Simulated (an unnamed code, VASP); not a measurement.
**One calculation of Ga2S3, two programs**

The input POSCAR:

```
Ga2S3
1.0
    5.5535000000     -3.1975000000      0.0000000000
    5.5535000000      3.1975000000      0.0000000000
   -3.6339226554      0.0000000000      6.0074160114
Ga S
4 6
Direct
    0.6397900000      0.4444700000      0.1251200000
    0.4444700000      0.6397900000      0.6251200000
    0.2682000000      0.1323200000      0.1155900000
    0.1323200000      0.2682000000      0.6155900000
    0.9089000000      0.0811000000      0.9838000000
    0.0811000000      0.9089000000      0.4838000000
    0.4303000000      0.2453000000      0.4999000000
    0.2453000000      0.4303000000      0.9999000000
    0.5901000000      0.7581000000      0.0084000000
    0.7581000000      0.5901000000      0.5084000000
```

Contents of INCAR.step1:

```
PREC     = Accurate       # precision mode
ENCUT    = 550            # plane-wave cutoff, eV
ISMEAR   = 0              # smearing method
SIGMA    = 0.1            # smearing width, eV
LREAL    = F              # projectors in reciprocal space
LASPH    = T              # aspherical terms in the spheres
NELM     = 120            # most SCF steps
NBANDS   = 55             # bands
GGA      = PE             # functional
ALGO     = Normal         # electronic algorithm
EDIFF    = 1E-5           # SCF threshold, eV
LWAVE    = T              # write WAVECAR
LCHARG   = F              # write CHGCAR
GGA_COMPAT= F
```

File INCAR.step2:

```
PREC     = Accurate       # precision mode
ENCUT    = 550            # plane-wave cutoff, eV
EDIFF    = 1E-6           # SCF threshold, eV
ISMEAR   = 0              # smearing method
SIGMA    = 0.1            # smearing width, eV
LREAL    = F              # projectors in reciprocal space
LASPH    = T              # aspherical terms in the spheres
NELM     = 120            # most SCF steps
ALGO     = Normal         # electronic algorithm
ISIF     = 2              # what is computed and relaxed
LWAVE    = F              # write WAVECAR
LCHARG   = F              # write CHGCAR
METAGGA  = R2SCAN         # meta-GGA
LMIXTAU  = T            
NBANDS   = 55             # bands
ISTART   = 1            
GGA_COMPAT= F
```

File KPOINTS:

```
regular mesh
0
Gamma
  4 4 4
```

Input for the unnamed code:

```yaml
crystal:
  lattice:
    - [5.5535, -3.1975, 0.0]
    - [5.5535, 3.1975, 0.0]
    - [-3.6339226554, 0.0, 6.0074160114]
  atoms:
    - { symbol: Ga, position: [0.63979, 0.44447, 0.12512] }
    - { symbol: Ga, position: [0.44447, 0.63979, 0.62512] }
    - { symbol: Ga, position: [0.2682, 0.13232, 0.11559] }
    - { symbol: Ga, position: [0.13232, 0.2682, 0.61559] }
    - { symbol: S, position: [0.9089, 0.0811, 0.9838] }
    - { symbol: S, position: [0.0811, 0.9089, 0.4838] }
    - { symbol: S, position: [0.4303, 0.2453, 0.4999] }
    - { symbol: S, position: [0.2453, 0.4303, 0.9999] }
    - { symbol: S, position: [0.5901, 0.7581, 0.0084] }
    - { symbol: S, position: [0.7581, 0.5901, 0.5084] }
basis:
  ecutwfc: 500
kpoints:
  mp_grid: { grid: [4, 4, 4] }
hamiltonian:
  xc: r2scan
scf:
  occupations: { method: gaussian, width: 0.1 }
output:
  forces: true
  stress: true
  eigenvalues: true
```

Alike in both runs: task single point; functional r2SCAN; k mesh 4 × 4 × 4; occupations gaussian, width 0.1 eV; no spin polarisation.

|  | VASP | unnamed code |
| --- | --- | --- |
| version | VASP 6.6.1 | unnamed code |
| potentials or method | VASP PAW PBE potentials, release 64 (Ga_d, S), cutoff 550 eV | scalar-relativistic, plane waves, PAW |
| valence electrons in the cell | 88 | 88 |

```csv
,VASP,unnamed code,unnamed code less VASP
gap on the k mesh at the Fermi level (eV),2.39,2.39,-0.001
least direct gap on the mesh (eV),2.39,2.39,-0.001
pressure (GPa),1.1,1.1,0.00
"traceless stress, the component that is largest in VASP (GPa)",-0.17,-0.16,+0.004
rms of the force components (eV/Å),0.022,0.023,+0.0001
```

VASP's potentials were made for PBE, not for r2SCAN. Atom by atom the forces differ by 0.006 eV/Å (rms over components). The functional is the same, so the differences come from potentials, cutoffs and numerics.

Run times:

|  | unnamed code | VASP |
| --- | --- | --- |
| wall time | 42 s | not given |
| run on | 2 threads | 1 core |
| processor | Arm Neoverse V1 | Intel Xeon Platinum 8259CL (Skylake/Cascade Lake) |
| launch command | `dft run input.yaml --threads 2 --pin off --max-ram 5120MiB --backend cpu --events-out ev --progress --plain --runs-dir out` | `mpirun -np 1 vasp_std > vasp.out` |

Each time is that of a single run on a shared host, so it is rough. A run may also have computed things that aren't shown. The unnamed code was a development build.
